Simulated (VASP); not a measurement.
# Ru2Rh (P6/mmm) in VASP: single point with PBE

Aim: the single point of Ru2Rh with PBE.

Everything below comes from runs of VASP 6.6.1. Logs are shortened: lines on timing, memory, paths and dates and some standing lists are left out, and cuts for length are marked.

**1. The cell of the first run**

It takes space group P6/mmm (No. 191, hexagonal). The conventional cell has a = 4.293 Å, b = 4.293 Å, c = 2.679 Å, α = 90.00°, β = 90.00°, γ = 120.00°. Within 3.3 Å of Ru (site symmetry -6m2) lie 5 Ru at 2.48 to 2.68 Å and 6 Rh at 2.82 Å. Within 3.5 Å of Rh (site symmetry 6/mmm) lie 2 Rh at 2.68 Å and 12 Ru at 2.82 Å.

The cell was generated, and may not be a known phase.

**2. Single point, PBE, collinear spin, ferromagnetic start**

File INCAR:

```
PREC = Accurate
ENCUT = 500
EDIFF = 1E-6
ISMEAR = 0
SIGMA = 0.1
LREAL = False
LASPH = True
NELM = 200
ALGO = Normal
ISIF = 2
LWAVE = False
LCHARG = False
ISPIN = 2
MAGMOM = 1 1 1
LORBIT = 11
LMAXMIX = 4
GGA = PE
NBANDS = 32
GGA_COMPAT = False
```

File KPOINTS:

```
regular mesh
0
Gamma
  6 6 6
```

File POSCAR:

```
Ru2Rh
1.0
    4.2934543801      0.0000000000      0.0000000000
   -2.1467271900      3.7182405631      0.0000000000
    0.0000000000      0.0000000000      2.6788617997
Ru Rh
2 1
Direct
    0.3333333333      0.6666666667      0.5000000000
    0.6666666667      0.3333333333      0.5000000000
    0.0000000000      0.0000000000      0.0000000000
```

Potentials or basis: VASP PAW PBE potentials, release 64 (Ru_pv, Rh_pv).

Started as:

```bash
cat potpaw_PBE.64/Ru_pv/POTCAR potpaw_PBE.64/Rh_pv/POTCAR > POTCAR
mpirun -np 1 vasp_std > vasp.out
```

OUTCAR:

```text
PREC = Accurate
   ENCUT = 500
   EDIFF = 1E-6
   ISMEAR = 0
   LREAL = False
   LASPH = True
   NELM = 200
   ISIF = 2
   ISPIN = 2
   LORBIT = 11
   GGA = PE

 ion  position               nearest neighbor table
   1  0.333  0.667  0.500-   2 2.48   2 2.48   2 2.48   3 2.82   3 2.82   3 2.82   3 2.82   3 2.82
                             3 2.82
   2  0.667  0.333  0.500-   1 2.48   1 2.48   1 2.48   3 2.82   3 2.82   3 2.82   3 2.82   3 2.82
                             3 2.82
   3  0.000  0.000  0.000-   1 2.82   2 2.82   1 2.82   2 2.82   1 2.82   1 2.82   2 2.82   2 2.82
                             2 2.82   2 2.82   1 2.82   1 2.82

  LATTYP: Found a hexagonal cell.
 ALAT       =     4.2934543801
 C/A-ratio  =     0.6239409023

  Lattice vectors:

 A1 = (   4.2934543801,   0.0000000000,   0.0000000000)
 A2 = (  -2.1467271900,   3.7182405631,   0.0000000000)
 A3 = (   0.0000000000,   0.0000000000,   2.6788617997)

Analysis of symmetry for initial positions (statically):
=====================================================================
 Subroutine PRICEL returns:
 Original cell was already a primitive cell.

 Routine SETGRP: Setting up the symmetry group for a
 hexagonal supercell.

 Subroutine GETGRP returns: Found 24 space group operations
 (whereof 24 operations were pure point group operations)
 out of a pool of 24 trial point group operations.

The static configuration has the point symmetry D_6h.

Analysis of symmetry for dynamics (positions and initial velocities):
=====================================================================
 Subroutine PRICEL returns:
 Original cell was already a primitive cell.

 Routine SETGRP: Setting up the symmetry group for a
 hexagonal supercell.

 Subroutine GETGRP returns: Found 24 space group operations
 (whereof 24 operations were pure point group operations)
 out of a pool of 24 trial point group operations.

The dynamic configuration has the point symmetry D_6h.

Analysis of structural, dynamic, and magnetic symmetry:
=====================================================================
 Subroutine PRICEL returns:
 Original cell was already a primitive cell.

 Routine SETGRP: Setting up the symmetry group for a
 hexagonal supercell.

 Subroutine GETGRP returns: Found 24 space group operations
 (whereof 24 operations were pure point group operations)
 out of a pool of 24 trial point group operations.

The overall configuration has the point symmetry D_6h.

 Subroutine INISYM returns: Found 24 space group operations
 (whereof 24 operations are pure point group operations),
 and found     1 'primitive' translations

----------------------------------------------------------------------------------------

                                     Primitive cell

  volume of cell :      42.7656

  direct lattice vectors                    reciprocal lattice vectors
     4.293454380  0.000000000  0.000000000     0.232912688  0.134472203  0.000000000
    -2.146727190  3.718240563  0.000000000     0.000000000  0.268944406  0.000000000
     0.000000000  0.000000000  2.678861800     0.000000000  0.000000000  0.373292866

  length of vectors
     4.293454380  4.293454380  2.678861800     0.268944406  0.268944406  0.373292866

  position of ions in fractional coordinates (direct lattice)
     0.333333333  0.666666667  0.500000000
     0.666666667  0.333333333  0.500000000
     0.000000000  0.000000000  0.000000000

  ion indices of the primitive-cell ions
   primitive index   ion index
                 1           1
                 2           2
                 3           3

----------------------------------------------------------------------------------------

 KPOINTS: regular mesh

Automatic generation of k-mesh.
 Grid dimensions read from file:
 generate k-points for:    6    6    6

 Generating k-lattice:

  Cartesian coordinates                     Fractional coordinates (reciprocal lattice)
     0.038818781  0.022412034  0.000000000     0.166666667  0.000000000  0.000000000
     0.000000000  0.044824068  0.000000000     0.000000000  0.166666667  0.000000000
     0.000000000  0.000000000  0.062215478     0.000000000  0.000000000  0.166666667

  Length of vectors
     0.044824068  0.044824068  0.062215478

  Shift w.r.t. Gamma in fractional coordinates (k-lattice)
     0.000000000  0.000000000  0.000000000

 Subroutine IBZKPT returns following result:
 ===========================================

 Found     28 irreducible k-points:

 Following reciprocal coordinates:
            Coordinates               Weight
  0.000000  0.000000  0.000000      1.000000
  0.166667  0.000000  0.000000      6.000000
  0.333333 -0.000000  0.000000      6.000000
  0.500000  0.000000  0.000000      3.000000
  0.166667  0.166667  0.000000      6.000000
  0.333333  0.166667  0.000000     12.000000
[... 16 lines left out ...]
  0.166667  0.000000  0.500000      6.000000
  0.333333 -0.000000  0.500000      6.000000
 [... further k-points ...]
   k-points           NKPTS =     28   k-points in BZ     NKDIM =     28   number of bands    NBANDS=     32
   number of dos      NEDOS =    301   number of ions     NIONS =      3
   total plane-waves  NPLWV =  20480
   dimension x,y,z NGX =    32 NGY =   32 NGZ =   20
   dimension x,y,z NGXF=    64 NGYF=   64 NGZF=   40
   ions per type =               2   1
   NGX,Y,Z   is equivalent  to a cutoff of  12.39, 12.39, 12.41 a.u.
   NGXF,Y,Z  is equivalent  to a cutoff of  24.78, 24.78, 24.82 a.u.
 SYSTEM =  unknown system
   PREC   = accura    normal or accurate (medium, high low for compatibility)
   ISTART =      0    job   : 0-new  1-cont  2-samecut
   ICHARG =      2    charge: 1-file 2-atom 10-const
   ISPIN  =      2    spin polarized calculation?
   LNONCOLLINEAR =      F non collinear calculations
   LSORBIT =      F    spin-orbit coupling
   LASPH  =      T    aspherical Exc in radial PAW
   ENCUT  =  500.0 eV  36.75 Ry    6.06 a.u.   7.83  7.83  4.88*2*pi/ulx,y,z
   NELM   =    200;   NELMIN=  2; NELMDL= -5     # of ELM steps
   EDIFF  = 0.1E-05   stopping-criterion for ELM
   LREAL  =      F    real-space projection
   EDIFFG = 0.1E-04   stopping-criterion for IOM
   NSW    =      0    number of steps for IOM
   IBRION =     -1    ionic relax: 0-MD 1-quasi-New 2-CG
   NFREE  =      0    steps in history (QN), initial steepest desc. (CG)
   ISIF   =      2    stress and relaxation
   ISYM   =      2    0-nonsym 1-usesym 2-fastsym
   POTIM  = 0.5000    time-step for ionic-motion
   TEBEG  =    0.0;   TEEND  =   0.0 temperature during run
   PSTRESS=    0.0 pullay stress
   NELECT =      43.0000    total number of electrons
   NUPDOWN=      -1.0000    fix difference up-down
   EMIN   =  10.00;   EMAX   =-10.00  energy-range for DOS
   EFERMI =   0.00;   METHOD = LEGACY
   ISMEAR =     0;   SIGMA  =   0.10  broadening in eV -4-tet -1-fermi 0-gaus
   EFERMI_NEDOS =   21; number of points for ismear=-14 and -15
   IALGO  =     38    algorithm
   IMIX   =      4    mixing-type and parameters
     AMIX     =   0.40;   BMIX     =  1.00
     AMIX_MAG =   1.60;   BMIX_MAG =  1.00
  volume/ion in A,a.u.               =      14.26        96.20
  Fermi-wavevector in a.u.,A,eV,Ry     =   1.640084  3.099309 36.597980  2.689876
  Thomas-Fermi vector in A             =   2.730781
   LORBIT       =     11    0 simple, 1 ext, 2 COOP (PROOUT), +10 PAW based schemes
   GGA     = PE    functional components
   LHFCALC =     F    Hartree Fock is set to
   AEXX    =    0.0000 exact exchange contribution
   IVDW    =     0    specifies the selected vdW correction
   LEPSILON=     F    determine dielectric tensor
   LRPA    =     F    only Hartree local field effects (RPA)
 spin polarized calculation
 Gauss-broadening in eV      SIGMA  =   0.10
  energy-cutoff  :      500.00
  volume of cell :       42.77
 maximum number of plane-waves:      1104
 NGX is ok and might be reduce to    32

 number of electron      43.0000008 magnetization      -0.0004143

 number of electron      43.0000008 magnetization       0.0000540

 Free energy of the ion-electron system (eV)
  ---------------------------------------------------
  ext. energy  EPLUGINS =         0.00000000
  ---------------------------------------------------
  free energy    TOTEN  =       -24.86601453 eV

  energy without entropy =      -24.84576702  energy(sigma->0) =      -24.85589078

 E-fermi :  11.9177     XC(G=0): -13.7906

 val. band max:       11.9133313166   @ k =   0.0000   0.0000   0.5000
 cond. band min:      11.9476713177   @ k =   0.1667   0.0000   0.3333
 fundamental gap:      0.0343400011
 Fermi energy:        11.9177294437

 spin component 1

 k-point     1 :       0.0000    0.0000    0.0000
  band No.  band energies     occupation
      1     -34.7400      1.00000
      2     -34.7400      1.00000
      3     -34.5588      1.00000
      4     -31.5811      1.00000
      5     -31.5811      1.00000
      6     -30.8952      1.00000
[... 829 lines left out ...]
     31      22.3654      0.00000
     32      22.3693      0.00000

 [... further k-points ...]

 spin component 2

 k-point     1 :       0.0000    0.0000    0.0000
  band No.  band energies     occupation
      1     -34.7401      1.00000
      2     -34.7401      1.00000
      3     -34.5588      1.00000
      4     -31.5811      1.00000
      5     -31.5811      1.00000
      6     -30.8951      1.00000
[... 829 lines left out ...]
     31      22.3655      0.00000
     32      22.3692      0.00000

 [... further k-points ...]

------------------------ aborting loop because EDIFF is reached ----------------------------------------

  FORCE on cell =-STRESS in cart. coord.  units (eV):
  Direction    XX          YY          ZZ          XY          YZ          ZX
  --------------------------------------------------------------------------------------
  -------------------------------------------------------------------------------------
  Total       -0.0215613     -0.0215613      0.0521524     -0.0000000      0.0000000      0.0000000
  in kB       -0.8077742     -0.8077742      1.9538449     -0.0000000      0.0000000      0.0000000
  external PRESSURE =       0.1127655 kB  Pullay stress =       0.0000000 kB

 VOLUME and BASIS-vectors are now :
 -----------------------------------------------------------------------------
  energy-cutoff  :      500.00
  volume of cell :       42.77
      direct lattice vectors                 reciprocal lattice vectors
     4.293454380  0.000000000  0.000000000     0.232912688  0.134472203  0.000000000
    -2.146727190  3.718240563  0.000000000     0.000000000  0.268944406  0.000000000
     0.000000000  0.000000000  2.678861800     0.000000000  0.000000000  0.373292866

 POSITION                                       TOTAL-FORCE (eV/Angst)
 -----------------------------------------------------------------------------------
     -0.00000      2.47883      1.33943        -0.000000      0.000000      0.000000
      2.14673      1.23941      1.33943         0.000000      0.000000      0.000000
      0.00000      0.00000      0.00000        -0.000000      0.000000      0.000000
 -----------------------------------------------------------------------------------
    total drift:                               -0.000000      0.000000      0.000000

  FREE ENERGIE OF THE ION-ELECTRON SYSTEM (eV)
  ---------------------------------------------------
  free  energy   TOTEN  =       -24.8660145346 eV

  energy  without entropy=      -24.8457670223  energy(sigma->0) =      -24.85589078

 total charge

# of ion       s       p       d       tot
------------------------------------------
    1        0.394   6.274   5.961  12.629
    2        0.394   6.274   5.961  12.629
    3        0.393   6.287   7.066  13.746
--------------------------------------------------
tot          1.181  18.836  18.987  39.004

 magnetization (x)

# of ion       s       p       d       tot
------------------------------------------
    1        0.000   0.000   0.000   0.000
    2        0.000   0.000   0.000   0.000
    3       -0.000  -0.000  -0.000  -0.000
--------------------------------------------------
tot         -0.000   0.000   0.000   0.000
```

Wall time 57 s (1 thread of Intel Xeon 8481C, shared host); peak memory 0.2 GiB.

Results:

```yaml
Free_energy: -24.8660 eV
Pressure: 0.0 GPa
Net_moment: 0.00 μB per cell
Valence_electrons_inside_the_program's_atomic_spheres: Ru 12.63; Rh 13.75
```

Caveat: the k points lie up to 0.39 Å⁻¹ apart.
